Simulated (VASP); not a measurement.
# SiNi3 (Cmcm) in VASP: single point with PBEsol

Aim: the single point of SiNi3 with PBEsol.

All numbers are computed with VASP 6.6.1; they aren't measurements. Logs are shortened: lines on timing, memory, paths and dates and some standing lists are left out, and cuts for length are marked.

## 1. The cell of the first run

It takes space group Cmcm (No. 63, orthorhombic). Conventional cell: a = 2.881 Å, b = 9.285 Å, c = 7.236 Å, α = 90.00°, β = 90.00°, γ = 90.00°. Within 3.0 Å of Si (site symmetry m2m) lie 9 Ni at 2.22 to 2.95 Å and 2 Si at 2.88 Å. Within 3.1 Å of Ni (site symmetry m2m) lie 3 Si at 2.22 to 2.95 Å and 12 Ni at 2.74 to 3.03 Å. Ni (site symmetry m) has 3 Si at 2.23 to 2.52 Å and 10 Ni at 2.65 to 2.88 Å within 2.9 Å.

## 2. Single point, PBEsol

The input, INCAR:

```
SYSTEM = SiNi3
PREC     = Accurate       ! precision mode
ENCUT    = 520            ! plane-wave cutoff, eV
EDIFF    = 1E-6           ! SCF threshold, eV
ISMEAR   = -1             ! smearing method
SIGMA    = 0.1            ! smearing width, eV
LREAL    = .FALSE.        ! projectors in reciprocal space
LASPH    = .TRUE.         ! aspherical terms in the spheres
NELM     = 60             ! most SCF steps
ALGO     = Normal         ! electronic algorithm
ISIF     = 2              ! what is computed and relaxed
LWAVE    = .FALSE.        ! write WAVECAR
LCHARG   = .FALSE.        ! write CHGCAR
GGA      = PS             ! functional
NBANDS   = 44             ! bands
```

The input, KPOINTS:

```
regular mesh
0
G
  10 10 4
  0 0 0
```

The input, POSCAR:

```
SiNi3
1.0
    2.8812970000      0.0000000000      0.0000000000
    1.4406480000     -4.6424770000      0.0000000000
    0.0000000000      0.0000000000     -7.2361430000
Si Ni
2 6
Direct
    0.7440000000      0.5120000000      0.7500000000
    0.2560000000      0.4880000000      0.2500000000
    0.4262000000      0.1476000000      0.7500000000
    0.5738000000      0.8524000000      0.2500000000
    0.1345000000      0.7310000000      0.9380000000
    0.8655000000      0.2690000000      0.4380000000
    0.8655000000      0.2690000000      0.0620000000
    0.1345000000      0.7310000000      0.5620000000
```

Potentials or basis: VASP PAW PBE potentials, release 64 (Si, Ni).

On the command line:

```sh
$ cat potpaw_PBE.64/Si/POTCAR potpaw_PBE.64/Ni/POTCAR > POTCAR
$ mpirun -np 1 vasp_std > vasp.out
```

OUTCAR:

```text
SYSTEM = SiNi3
   PREC = Accurate
   ENCUT = 520
   EDIFF = 1E-6
   ISMEAR = -1
   LREAL = .FALSE.
   LASPH = .TRUE.
   NELM = 60
   ISIF = 2
   GGA = PS

 ion  position               nearest neighbor table
   1  0.744  0.512  0.750-   3 2.22   3 2.22   5 2.23   8 2.23   5 2.23   8 2.23   7 2.52   6 2.52
                             3 2.95
   2  0.256  0.488  0.250-   4 2.22   4 2.22   7 2.23   6 2.23   6 2.23   7 2.23   8 2.52   5 2.52
                             4 2.95
   3  0.426  0.148  0.750-   1 2.22   1 2.22   7 2.74   6 2.74   6 2.74   7 2.74   8 2.77   5 2.77
                             5 2.77   8 2.77   1 2.95   8 3.03   5 3.03
   4  0.574  0.852  0.250-   2 2.22   2 2.22   5 2.74   8 2.74   8 2.74   5 2.74   7 2.77   6 2.77
                             6 2.77   7 2.77   2 2.95   6 3.03   7 3.03
   5  0.135  0.731  0.938-   1 2.23   1 2.23   2 2.52   7 2.65   8 2.72   7 2.74   7 2.74   4 2.74
                             4 2.74   3 2.77   3 2.77   3 3.03
   6  0.865  0.269  0.438-   2 2.23   2 2.23   1 2.52   8 2.65   7 2.72   8 2.74   8 2.74   3 2.74
                             3 2.74   4 2.77   4 2.77   4 3.03
   7  0.865  0.269  0.062-   2 2.23   2 2.23   1 2.52   5 2.65   6 2.72   5 2.74   5 2.74   3 2.74
                             3 2.74   4 2.77   4 2.77   4 3.03
   8  0.135  0.731  0.562-   1 2.23   1 2.23   2 2.52   6 2.65   5 2.72   6 2.74   6 2.74   4 2.74
                             4 2.74   3 2.77   3 2.77   3 3.03

  LATTYP: Found a base centered orthorhombic cell.
 ALAT       =     2.8812970000
 B/A-ratio  =     3.2224911212
 C/A-ratio  =     2.5114186424

  Lattice vectors:

 A1 = (   1.4406490000,   4.6424770000,   0.0000000000)
 A2 = (   1.4406480000,  -4.6424770000,   0.0000000000)
 A3 = (   0.0000000000,   0.0000000000,  -7.2361430000)

Analysis of symmetry for initial positions (statically):
=====================================================================
 Subroutine PRICEL returns:
 Original cell was already a primitive cell.

 Routine SETGRP: Setting up the symmetry group for a
 base centered orthorhombic supercell.

 Subroutine GETGRP returns: Found  8 space group operations
 (whereof  4 operations were pure point group operations)
 out of a pool of  8 trial point group operations.

The static configuration has the point symmetry C_2h.
 The point group associated with its full space group is D_2h.

Analysis of symmetry for dynamics (positions and initial velocities):
=====================================================================
 Subroutine PRICEL returns:
 Original cell was already a primitive cell.

 Routine SETGRP: Setting up the symmetry group for a
 base centered orthorhombic supercell.

 Subroutine GETGRP returns: Found  8 space group operations
 (whereof  4 operations were pure point group operations)
 out of a pool of  8 trial point group operations.

The dynamic configuration has the point symmetry C_2h.
 The point group associated with its full space group is D_2h.

 Subroutine INISYM returns: Found  8 space group operations
 (whereof  4 operations are pure point group operations),
 and found     1 'primitive' translations

----------------------------------------------------------------------------------------

                                     Primitive cell

  volume of cell :      96.7932

  direct lattice vectors                    reciprocal lattice vectors
     2.881297000  0.000000000  0.000000000     0.347065922  0.107701089  0.000000000
     1.440648000 -4.642477000  0.000000000     0.000000000 -0.215402252  0.000000000
     0.000000000  0.000000000 -7.236143000     0.000000000  0.000000000 -0.138195168

  length of vectors
     2.881297000  4.860870226  7.236143000     0.363392733  0.215402252  0.138195168

  position of ions in fractional coordinates (direct lattice)
     0.744000000  0.512000000  0.750000000
     0.256000000  0.488000000  0.250000000
     0.426200000  0.147600000  0.750000000
     0.573800000  0.852400000  0.250000000
     0.134500000  0.731000000  0.938000000
     0.865500000  0.269000000  0.438000000
     0.865500000  0.269000000  0.062000000
     0.134500000  0.731000000  0.562000000

  ion indices of the primitive-cell ions
   primitive index   ion index
                 1           1
                 2           2
                 3           3
                 4           4
                 5           5
                 6           6
                 7           7
                 8           8

----------------------------------------------------------------------------------------

 KPOINTS: regular mesh

Automatic generation of k-mesh.
 Grid dimensions read from file:
 generate k-points for:   10   10    4

 Generating k-lattice:

  Cartesian coordinates                     Fractional coordinates (reciprocal lattice)
     0.034706592  0.010770109  0.000000000     0.100000000  0.000000000  0.000000000
     0.000000000 -0.021540225  0.000000000     0.000000000  0.100000000  0.000000000
     0.000000000  0.000000000 -0.034548792     0.000000000  0.000000000  0.250000000

  Length of vectors
     0.036339273  0.021540225  0.034548792

  Shift w.r.t. Gamma in fractional coordinates (k-lattice)
     0.000000000  0.000000000  0.000000000

 Subroutine IBZKPT returns following result:
 ===========================================

 Found     93 irreducible k-points:

 Following reciprocal coordinates:
            Coordinates               Weight
  0.000000  0.000000  0.000000      1.000000
  0.100000  0.000000  0.000000      4.000000
  0.200000  0.000000  0.000000      4.000000
  0.300000  0.000000  0.000000      4.000000
  0.400000  0.000000  0.000000      4.000000
  0.500000 -0.000000  0.000000      2.000000
[... 16 lines left out ...]
  0.000000  0.300000  0.000000      2.000000
 -0.400000  0.300000  0.000000      2.000000
 [... further k-points ...]
   k-points           NKPTS =     93   k-points in BZ     NKDIM =     93   number of bands    NBANDS=     44
   number of dos      NEDOS =    301   number of ions     NIONS =      8
   total plane-waves  NPLWV =  46656
   dimension x,y,z NGX =    24 NGY =   36 NGZ =   54
   dimension x,y,z NGXF=    48 NGYF=   72 NGZF=  108
   ions per type =               2   6
   NGX,Y,Z   is equivalent  to a cutoff of  13.85, 12.31, 12.41 a.u.
   NGXF,Y,Z  is equivalent  to a cutoff of  27.70, 24.62, 24.81 a.u.
 SYSTEM =  SiNi3
   PREC   = accura    normal or accurate (medium, high low for compatibility)
   ISTART =      0    job   : 0-new  1-cont  2-samecut
   ICHARG =      2    charge: 1-file 2-atom 10-const
   ISPIN  =      1    spin polarized calculation?
   LNONCOLLINEAR =      F non collinear calculations
   LSORBIT =      F    spin-orbit coupling
   LASPH  =      T    aspherical Exc in radial PAW
   ENCUT  =  520.0 eV  38.22 Ry    6.18 a.u.   5.36  9.04 13.45*2*pi/ulx,y,z
   NELM   =     60;   NELMIN=  2; NELMDL= -5     # of ELM steps
   EDIFF  = 0.1E-05   stopping-criterion for ELM
   LREAL  =      F    real-space projection
[... 7 lines left out ...]
   TEBEG  =    0.0;   TEEND  =   0.0 temperature during run
   PSTRESS=    0.0 pullay stress
   NELECT =      68.0000    total number of electrons
   NUPDOWN=      -1.0000    fix difference up-down
   EMIN   =  10.00;   EMAX   =-10.00  energy-range for DOS
   EFERMI =   0.00;   METHOD = LEGACY
   ISMEAR =    -1;   SIGMA  =   0.10  broadening in eV -4-tet -1-fermi 0-gaus
   EFERMI_NEDOS =   21; number of points for ismear=-14 and -15
   IALGO  =     38    algorithm
   IMIX   =      4    mixing-type and parameters
     AMIX     =   0.40;   BMIX     =  1.00
     AMIX_MAG =   1.60;   BMIX_MAG =  1.00
  volume/ion in A,a.u.               =      12.10        81.65
  Fermi-wavevector in a.u.,A,eV,Ry     =   1.455335  2.750183 28.817119  2.117999
  Thomas-Fermi vector in A             =   2.572381
   LORBIT       =      0    0 simple, 1 ext, 2 COOP (PROOUT), +10 PAW based schemes
   GGA     = PS    functional components
   LHFCALC =     F    Hartree Fock is set to
   AEXX    =    0.0000 exact exchange contribution
   IVDW    =     0    specifies the selected vdW correction
   LEPSILON=     F    determine dielectric tensor
   LRPA    =     F    only Hartree local field effects (RPA)
 non-spin polarized calculation
  energy-cutoff  :      520.00
  volume of cell :       96.79
 maximum number of plane-waves:      2652
 NGX is ok and might be reduce to    24

 number of electron      67.9999973 magnetization

 Free energy of the ion-electron system (eV)
  ---------------------------------------------------
  ext. energy  EPLUGINS =         0.00000000
  ---------------------------------------------------
  free energy    TOTEN  =       -50.40217487 eV

  energy without entropy =      -50.21559183  energy(sigma->0) =      -50.30888335

 E-fermi :   8.7080     XC(G=0): -12.5171

 val. band max:        8.7054208039   @ k =  -0.3000   0.1000   0.5000
 cond. band min:       8.7080717521   @ k =  -0.3000   0.2000   0.2500
 fundamental gap:      0.0026509482
 Fermi energy:         8.7080333183

 k-point     1 :       0.0000    0.0000    0.0000
  band No.  band energies     occupation
      1      -2.7499      2.00000
      2      -1.3241      2.00000
      3       1.8693      2.00000
      4       3.4761      2.00000
      5       4.8302      2.00000
      6       5.0954      2.00000
[... 36 lines left out ...]
     43      16.1647      0.00000
     44      17.6575      0.00000

 k-point     2 :       0.1000    0.0000    0.0000
  band No.  band energies     occupation
      1      -2.5679      2.00000
      2      -1.1688      2.00000
      3       2.0418      2.00000
      4       3.5364      2.00000
      5       4.8418      2.00000
      6       5.1264      2.00000
[... 36 lines left out ...]
     43      14.8340      0.00000
     44      17.4925      0.00000

 k-point     3 :       0.2000    0.0000    0.0000
  band No.  band energies     occupation
      1      -2.0323      2.00000
      2      -0.7156      2.00000
      3       2.5355      2.00000
      4       3.7111      2.00000
      5       4.8370      2.00000
      6       5.1756      2.00000
[... 36 lines left out ...]
     43      13.7948      0.00000
     44      15.1423      0.00000

 k-point     4 :       0.3000    0.0000    0.0000
  band No.  band energies     occupation
      1      -1.1788      2.00000
      2      -0.0094      2.00000
      3       3.2657      2.00000
      4       3.7790      2.00000
      5       4.3976      2.00000
      6       4.5384      2.00000
[... 882 lines left out ...]
     43      14.8785      0.00000
     44      16.2160      0.00000

 k-point    23 :       0.0000    0.3000    0.0000
  band No.  band energies     occupation
      1      -2.4207      2.00000
      2      -1.0999      2.00000
      3       2.0971      2.00000
      4       2.1592      2.00000
      5       3.6853      2.00000
      6       4.7627      2.00000
[... 36 lines left out ...]
     43      15.9167      0.00000
     44      16.5099      0.00000

 k-point    24 :      -0.4000    0.3000    0.0000
  band No.  band energies     occupation
      1       0.1480      2.00000
      2       0.9620      2.00000
      3       2.9281      2.00000
      4       3.2961      2.00000
      5       4.0653      2.00000
      6       4.3165      2.00000
[... 36 lines left out ...]
     43      14.9461      0.00000
     44      15.5966      0.00000

 [... further k-points ...]

------------------------ aborting loop because EDIFF is reached ----------------------------------------

  FORCE on cell =-STRESS in cart. coord.  units (eV):
  Direction    XX          YY          ZZ          XY          YZ          ZX
  --------------------------------------------------------------------------------------
  -------------------------------------------------------------------------------------
  Total       -4.8764081     -8.4026346     -8.5411469     -0.0000009     -0.0000000      0.0000000
  in kB      -80.7171279   -139.0852684   -141.3780046     -0.0000150     -0.0000000      0.0000000
  external PRESSURE =    -120.3934670 kB  Pullay stress =       0.0000000 kB

 VOLUME and BASIS-vectors are now :
 -----------------------------------------------------------------------------
  energy-cutoff  :      520.00
  volume of cell :       96.79
      direct lattice vectors                 reciprocal lattice vectors
     2.881297000  0.000000000  0.000000000     0.347065922  0.107701089  0.000000000
     1.440648000 -4.642477000  0.000000000     0.000000000 -0.215402252  0.000000000
     0.000000000  0.000000000 -7.236143000     0.000000000  0.000000000 -0.138195168

 POSITION                                       TOTAL-FORCE (eV/Angst)
 -----------------------------------------------------------------------------------
      2.88130     -2.37695     -5.42711         0.000000      0.047012     -0.000000
      1.44065     -2.26553     -1.80904        -0.000000     -0.047012     -0.000000
      1.44065     -0.68523     -5.42711         0.000000      1.414901     -0.000000
      2.88130     -3.95725     -1.80904        -0.000000     -1.414901     -0.000000
      1.44065     -3.39365     -6.78750        -0.000000     -0.533614     -0.850390
      2.88130     -1.24883     -3.16943         0.000000      0.533614     -0.850390
      2.88130     -1.24883     -0.44864         0.000000      0.533614      0.850390
      1.44065     -3.39365     -4.06671        -0.000000     -0.533614      0.850390
 -----------------------------------------------------------------------------------
    total drift:                                0.000000     -0.000000      0.000000

  FREE ENERGIE OF THE ION-ELECTRON SYSTEM (eV)
  ---------------------------------------------------
  free  energy   TOTEN  =       -50.4021748716 eV

  energy  without entropy=      -50.2155918285  energy(sigma->0) =      -50.30888335
```

Run time: 6.4 min. Hardware: 1 thread of Intel Xeon Platinum 8259CL at 2.50GHz (Skylake/Cascade Lake), shared host; peak memory 0.41 GiB.

What came out:

```yaml
Free_energy: -50.4022 eV
Pressure: -12.0 GPa
Largest_force: 1.415 eV/Å
Band_gap_on_the_k_mesh: zero (bands 34 and 35 overlap by 1.26 eV)
```

Forces on the atoms (eV/Å):
```
Si   0.000  0.047  0.000
Si   0.000 -0.047  0.000
Ni   0.000  1.415  0.000
Ni   0.000 -1.415  0.000
Ni   0.000 -0.534 -0.850
Ni   0.000  0.534 -0.850
Ni   0.000  0.534  0.850
Ni   0.000 -0.534  0.850
```

Stress tensor (GPa, compression positive):
```
 -8.07   0.00   0.00
  0.00 -13.91   0.00
  0.00   0.00 -14.14
```

Levels at points of the mesh, in eV from the Fermi level:
```
           k point  band 30  band 31  band 32  band 33  band 34  band 35  band 36  band 37  band 38  band 39
(0.00, 0.00, 0.00)    -0.80    -0.73    -0.71    -0.61    -0.55     0.00     0.68     1.84     1.97     3.21
(0.50, 0.00, 0.00)    -0.52    -0.51    -0.46    -0.31    -0.16    -0.06     1.09     1.31     1.55     3.53
(0.00, 0.50, 0.00)    -0.87    -0.77    -0.68    -0.65    -0.63    -0.58    -0.40     2.89     4.24     4.88
(0.00, 0.00, 0.50)    -0.81    -0.61    -0.61    -0.32    -0.32     0.29     0.29     0.71     0.71     4.97
(0.50, 0.00, 0.50)    -0.58    -0.40    -0.40    -0.20    -0.20     0.54     0.54     1.80     1.80     3.22
(0.00, 0.50, 0.50)    -0.92    -0.76    -0.76    -0.58    -0.58    -0.35    -0.35     2.02     2.02     6.00
```

Caveat: the stress differs along the axes, from -14 to -8 GPa; the PAW data sets were made with another functional, which shifts forces and pressure a little. Spin polarisation is off, so any magnetic state and its effect on volume and gap are missing.
